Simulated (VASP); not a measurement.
Here is a VASP 6.6.1 calculation.

Contents of INCAR:

```
SYSTEM = Fe
  ALGO = Normal
  EDIFF = 1E-6
  ENCUT = 690
  GGA_COMPAT = .False.
  ISIF = 2
  ISMEAR = 0
  ISPIN = 2
  LASPH = .True.
  LCHARG = .True.
  LELF = .True.
  LMAXMIX = 4
  LORBIT = 11
  LREAL = .False.
  LVHAR = .True.
  LWAVE = .False.
  MAGMOM = 2.33
  NBANDS = 18
  NELM = 200
  PREC = Accurate
  SIGMA = 0.05
```

File KPOINTS:

```
k-points
0
Gamma
  22 22 22
  0 0 0
```

Contents of POSCAR:

```
Fe
1.0
   -1.3771794635      1.3771794635      1.3771794635
    1.3771794635     -1.3771794635      1.3771794635
    1.3771794635      1.3771794635     -1.3771794635
Fe
1
Direct
    0.0000000000      0.0000000000      0.0000000000
```

Potentials or basis: VASP PAW LDA potentials, release 64 (Fe_sv).

Command:

```sh
$ cat potpaw_LDA.64/Fe_sv/POTCAR > POTCAR
$ mpirun -np 1 vasp_std > vasp.out
```

(1) Predict the site moments.

(2) What does it give for the net moment?

(3) Estimate the pressure.

Results:

(1) Fe +1.91 μB.

(2) 1.94 μB per cell.

(3) -3.5 GPa.

Caveat: the cell stands under tension.

Cost: the LDA single point behind this took 64 s of wall time on one MPI rank of Intel Xeon 6975P-C (Granite Rapids). The host was shared, so the time is rough.
